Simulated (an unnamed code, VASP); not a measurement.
**Two plane-wave programs on WSe2**

Contents of INCAR:

```
SYSTEM = WSe2
  ALGO = Normal
  DIPOL = 0.5 0.5 0.500
  EDIFF = 1E-6
  ENCUT = 400
  GGA = PE
  GGA_COMPAT = .False.
  IDIPOL = 3
  ISIF = 2
  ISMEAR = 0
  LASPH = .True.
  LCHARG = .False.
  LDIPOL = .True.
  LREAL = .False.
  LWAVE = .False.
  NBANDS = 78
  NELM = 120
  NELMDL = -8
  PREC = Accurate
  SIGMA = 0.05
```

File KPOINTS:

```
k-points
0
Gamma
  9 9 1
  0 0 0
```

POSCAR

```
WSe2
1.0
    3.2711504003      0.0000000000      0.0000000000
   -1.6355752001      2.8328993462      0.0000000000
    0.0000000000      0.0000000000     44.7891756116
Se W
10 5
Direct
    0.3333333333      0.6666666667      0.1674511731
    0.3333333333      0.6666666667      0.2421977774
    0.6666666667      0.3333333333      0.3150389355
    0.6666666667      0.3333333333      0.3897855398
    0.3333333333      0.6666666667      0.4626266978
    0.3333333333      0.6666666667      0.5373733022
    0.6666666667      0.3333333333      0.6102144602
    0.6666666667      0.3333333333      0.6849610645
    0.3333333333      0.6666666667      0.7578022226
    0.3333333333      0.6666666667      0.8325488269
    0.6666666667      0.3333333333      0.2048244753
    0.3333333333      0.6666666667      0.3524122376
    0.6666666667      0.3333333333      0.5000000000
    0.3333333333      0.6666666667      0.6475877624
    0.6666666667      0.3333333333      0.7951755247
```

Input for the unnamed code:

```yaml
crystal:
  lattice:
    - [3.2711504003, 0.0, 0.0]
    - [-1.6355752001, 2.8328993462, 0.0]
    - [0.0, 0.0, 44.7891756116]
  atoms:
    - { symbol: Se, position: [0.3333333333, 0.6666666667, 0.1674511731] }
    - { symbol: W, position: [0.6666666667, 0.3333333333, 0.2048244753] }
    - { symbol: Se, position: [0.3333333333, 0.6666666667, 0.2421977774] }
    - { symbol: Se, position: [0.6666666667, 0.3333333333, 0.3150389355] }
    - { symbol: W, position: [0.3333333333, 0.6666666667, 0.3524122376] }
    - { symbol: Se, position: [0.6666666667, 0.3333333333, 0.3897855398] }
    - { symbol: Se, position: [0.3333333333, 0.6666666667, 0.4626266978] }
    - { symbol: W, position: [0.6666666667, 0.3333333333, 0.5] }
    - { symbol: Se, position: [0.3333333333, 0.6666666667, 0.5373733022] }
    - { symbol: Se, position: [0.6666666667, 0.3333333333, 0.6102144602] }
    - { symbol: W, position: [0.3333333333, 0.6666666667, 0.6475877624] }
    - { symbol: Se, position: [0.6666666667, 0.3333333333, 0.6849610645] }
    - { symbol: Se, position: [0.3333333333, 0.6666666667, 0.7578022226] }
    - { symbol: W, position: [0.6666666667, 0.3333333333, 0.7951755247] }
    - { symbol: Se, position: [0.3333333333, 0.6666666667, 0.8325488269] }
basis:
  ecutwfc: 420
kpoints:
  mp_grid: { grid: [9, 9, 1] }
hamiltonian:
  xc: pbe
scf:
  occupations: { method: gaussian, width: 0.05 }
output:
  forces: true
  eigenvalues: true
  stress: true
efield:
  axis: 3
  dipole_correction: true
  ramp_width: 0.04
```

Alike in both runs: task single point; functional PBE; k mesh 9 × 9 × 1; occupations gaussian, width 0.05 eV; no spin polarisation.

|  | VASP | unnamed code |
| --- | --- | --- |
| version | VASP 6.6.1 | unnamed code |
| potentials or method | VASP PAW PBE potentials, release 64 (Se, W_sv) | scalar-relativistic, plane waves, PAW |
| plane-wave cutoff (eV) | 400 | 420 |
| valence electrons in the cell | 130 | 230 |

|  | VASP | unnamed code | unnamed code less VASP |
| --- | --- | --- | --- |
| gap on the k mesh at the Fermi level (eV) | 1.25 | 1.26 | +0.004 |
| rms of the force components (eV/Å) | 0.185 | 0.161 | -0.0237 |

VASP's potentials hold 130 valence electrons a cell and the unnamed code's 230, so a difference there can come from the potentials and not from the codes.

Spin-orbit coupling is off throughout.

Time and hardware:

|  | unnamed code | VASP |
| --- | --- | --- |
| wall time | 23 s | not given |
| run on | 2 threads | 1 core |
| processor | Intel Xeon 6975P-C (Granite Rapids) | virtual AMD Turin |
| launch command | `dft run input.yaml --threads 2 --pin off --max-ram 5120MiB --backend cpu --events-out ev --progress --plain --runs-dir out` | `mpirun -np 1 vasp_std > vasp.out` |

Each run was timed once on a shared host, so it is rough. A time includes anything else that the run computed. The unnamed code was a development build.
